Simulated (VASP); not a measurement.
Input of a VASP 6.6.1 run:

INCAR

```
PREC     = Accurate       # precision mode
ENCUT    = 520            # plane-wave cutoff, eV
EDIFF    = 1E-6           # SCF threshold, eV
ISMEAR   = -1             # smearing method
SIGMA    = 0.05           # smearing width, eV
LREAL    = False          # projectors in reciprocal space
LASPH    = True           # aspherical terms in the spheres
NELM     = 100            # most SCF steps
ALGO     = Normal         # electronic algorithm
ISIF     = 2              # what is computed and relaxed
LWAVE    = False          # write WAVECAR
LCHARG   = False          # write CHGCAR
GGA      = B5             # functional
ALDAX    = 1.0          
AGGAX    = 1.0          
AGGAC    = 1.0          
ALDAC    = 0.0          
IVDW     = 12             # dispersion correction
VDW_S6   = 1.0          
VDW_S8   = 2.6996       
VDW_A1   = 0.4298       
VDW_A2   = 4.2359       
NBANDS   = 16             # bands
```

The input KPOINTS:

```
regular mesh
0
Gamma
  8 8 8
```

The input POSCAR:

```
GaSb
1.0
    0.0000000000      3.0384691801      3.0384691801
    3.0384691801      0.0000000000      3.0384691801
    3.0384691801      3.0384691801      0.0000000000
Sb Ga
1 1
Direct
    0.7500000000      0.7500000000      0.7500000000
    0.0000000000      0.0000000000      0.0000000000
```

Potentials or basis: VASP PAW PBE potentials, release 64 (Sb, Ga_d).

Launch:

```console
$ cat potpaw_PBE.64/Sb/POTCAR potpaw_PBE.64/Ga_d/POTCAR > POTCAR
$ mpirun -np 1 vasp_std > vasp.out
```

Estimate the dispersion energy per atom.

-0.797 eV.

Predict the pressure.

1.6 GPa.

Caveat: the PAW data sets were made with another functional, which shifts forces and pressure a little; pairwise dispersion overbinds metals, which lowers pressure and volume.

Time and hardware: the BLYP+D3(BJ) single point behind this (2 atoms in its input) took 17 s of wall time on one MPI rank of Intel Xeon 6975P-C (Granite Rapids). The host was shared with other jobs, which can slow a run.
